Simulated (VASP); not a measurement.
A run of VASP 6.6.1 is set up as follows.

Contents of INCAR:

```
SYSTEM = Zr2O
ALGO     = Normal         ! electronic algorithm
EDIFF    = 1E-6           ! SCF threshold, eV
ENCUT    = 520            ! plane-wave cutoff, eV
GGA      = PE             ! functional
ISIF     = 2              ! what is computed and relaxed
ISMEAR   = 0              ! smearing method
LASPH    = .True.         ! aspherical terms in the spheres
LCHARG   = .True.         ! write CHGCAR
LELF     = .True.         ! ELF
LREAL    = .False.        ! projectors in reciprocal space
LVHAR    = .True.       
LWAVE    = .False.        ! write WAVECAR
NBANDS   = 39             ! bands
NELM     = 80             ! most SCF steps
PREC     = Accurate       ! precision mode
SIGMA    = 0.1            ! smearing width, eV
```

The input KPOINTS:

```
k-points
0
Gamma
  4 4 4
  0 0 0
```

Contents of POSCAR:

```
Zr2O
1.0
    0.0000000000      3.8114626700      3.8114626700
    3.8114626700      0.0000000000      3.8114626700
    3.8114626700      3.8114626700      0.0000000000
Zr O
4 2
Direct
    0.6250000000      0.1250000000      0.6250000000
    0.6250000000      0.6250000000      0.1250000000
    0.1250000000      0.6250000000      0.6250000000
    0.6250000000      0.6250000000      0.6250000000
    0.2500000000      0.2500000000      0.2500000000
    0.0000000000      0.0000000000      0.0000000000
```

Potentials or basis: VASP PAW PBE potentials, release 64 (Zr_sv, O).

Run with:

```console
$ cat potpaw_PBE.64/Zr_sv/POTCAR potpaw_PBE.64/O/POTCAR > POTCAR
$ mpirun -np 1 vasp_std > vasp.out
```

Problem. What does it give for the pressure?

Solution. 3.8 GPa.

Problem. Predict the band gap on the k mesh.

Solution. Zero (band 30 reaches 8.20 eV, above the bottom of band 31 at 6.42 eV).

Run time: the PBE single point behind this (6 atoms in its input) took 62 s (wall time) on one MPI rank of Intel Xeon Platinum 8375C (Ice Lake). The host was shared with other jobs, which can slow a run.
